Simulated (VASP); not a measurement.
Here is a VASP 6.6.1 calculation.

Contents of POSCAR:

```
PbSe
1.0
    0.0000000000      3.0809197960      3.0809197960
    3.0809197960      0.0000000000      3.0809197960
    3.0809197960      3.0809197960      0.0000000000
Pb Se
1 1
Direct
    0.0000000000      0.0000000000      0.0000000000
    0.5000000000      0.5000000000      0.5000000000
```

The input INCAR.step1:

```
SYSTEM = PbSe
ALGO     = Normal         ! electronic algorithm
EDIFF    = 1E-5           ! SCF threshold, eV
ENCUT    = 520            ! plane-wave cutoff, eV
GGA      = PE             ! functional
ISIF     = 2              ! what is computed and relaxed
ISMEAR   = -1             ! smearing method
LASPH    = .TRUE.         ! aspherical terms in the spheres
LCHARG   = .FALSE.        ! write CHGCAR
LREAL    = .FALSE.        ! projectors in reciprocal space
LWAVE    = .TRUE.         ! write WAVECAR
NBANDS   = 17             ! bands
NELM     = 60             ! most SCF steps
PREC     = Accurate       ! precision mode
SIGMA    = 0.05           ! smearing width, eV
```

INCAR.step2

```
SYSTEM = PbSe
AEXX     = 0.2            ! exact-exchange fraction
AGGAC    = 0.81         
AGGAX    = 0.72         
ALDAC    = 0.19         
ALGO     = Normal         ! electronic algorithm
EDIFF    = 1E-7           ! SCF threshold, eV
ENCUT    = 520            ! plane-wave cutoff, eV
GGA      = B3             ! functional
ISIF     = 2              ! what is computed and relaxed
ISMEAR   = -1             ! smearing method
ISTART   = 1            
LASPH    = .TRUE.         ! aspherical terms in the spheres
LCHARG   = .FALSE.        ! write CHGCAR
LHFCALC  = .TRUE.         ! exact exchange
LREAL    = .FALSE.        ! projectors in reciprocal space
LWAVE    = .FALSE.        ! write WAVECAR
NBANDS   = 17             ! bands
NELM     = 60             ! most SCF steps
PREC     = Accurate       ! precision mode
PRECFOCK = Normal       
SIGMA    = 0.05           ! smearing width, eV
```

KPOINTS

```
k-points
0
G
  4 4 4
  0 0 0
```

Potentials or basis: VASP PAW PBE potentials, release 64 (Pb_d, Se).

The run is started by

```bash
$ cat potpaw_PBE.64/Pb_d/POTCAR potpaw_PBE.64/Se/POTCAR > POTCAR
$ cp INCAR.step1 INCAR
$ mpirun -np 1 vasp_std > vasp.out
$ cp INCAR.step2 INCAR
$ mpirun -np 1 vasp_std > vasp.out
```

Task: Estimate the pressure.

Result: 3.3 GPa.

Task: What does it give for the band gap on the k mesh?

Result: 1.33 eV.

Caveat: the k points lie up to 0.44 Å⁻¹ apart; the PAW data sets were made with another functional, which shifts forces and pressure a little; spin-orbit coupling is left out, which moves the levels of the heavy elements. A k mesh can miss the band edges.

Timing: the B3LYP single point behind this (2 atoms in its input) took 21 min of wall time on one MPI rank of AMD EPYC 7R43 (Zen 3). The host was shared with other jobs.
